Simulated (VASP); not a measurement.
Set up this calculation in VASP 6.6.1, as the native input.

```
Task                   : single point
Functional             : PBE
Potentials or basis    : VASP PAW PBE potentials, release 64 (Ti_sv, H)
Cutoff                 : 400 eV
k mesh                 : 5 × 5 × 1
Occupations            : gaussian, width 0.1 eV
Spin                   : no spin polarisation
Dipole correction      : yes
Further INCAR settings : ALGO = Normal; EDIFF = 1e-06; NBANDS = 84; NELMDL = -8
```

The structure of Ti12H lies in POSCAR:

```
Ti12H
1.0
    5.8150893848      0.0000000000      0.0000000000
    0.0000000000      5.8150893848      0.0000000000
    0.0000000000      0.0000000000     19.3059824399
Ti H
12 1
Direct
    0.2500000000      0.2500000000      0.2071896632
    0.2500000000      0.7500000000      0.2071896632
    0.7500000000      0.2500000000      0.2071896632
    0.7500000000      0.7500000000      0.2071896632
    0.0000000000      0.0000000000      0.3057583539
    0.0000000000      0.5000000000      0.3057583539
    0.5000000000      0.0000000000      0.3057583539
    0.5000000000      0.5000000000      0.3057583539
    0.2500000000      0.2500000000      0.4043297182
    0.2500000000      0.7500000000      0.4043297182
    0.7500000000      0.2500000000      0.4043297182
    0.7500000000      0.7500000000      0.4043297182
    0.2500000000      0.3333333333      0.4948052052
```

These files were run (other wordings do the same):

INCAR

```
PREC = Accurate
ENCUT = 400
EDIFF = 1E-6
ISMEAR = 0
SIGMA = 0.1
LREAL = F
LASPH = T
NELM = 120
ALGO = Normal
ISIF = 2
LWAVE = F
LCHARG = F
LDIPOL = T
IDIPOL = 3
DIPOL = 0.5 0.5 0.320
GGA = PE
NBANDS = 84
GGA_COMPAT = F
NELMDL = -8
```

KPOINTS

```
Automatic mesh
0
Gamma
  5 5 1
```

Potentials or basis: VASP PAW PBE potentials, release 64 (Ti_sv, H).

Launch:

```sh
$ cat potpaw_PBE.64/Ti_sv/POTCAR potpaw_PBE.64/H/POTCAR > POTCAR
$ mpirun -np 1 vasp_std > vasp.out
```

It gave:

```yaml
Largest_force: 0.447 eV/Å
Band_gap_on_the_k_mesh: zero (an odd number of electrons rules out a gap without spin polarisation)
```

Run time: 15 min on 1 thread of Intel(R) Xeon(R) 6975P-C (Granite Rapids), with other jobs on the host, peak memory 0.58 GiB.
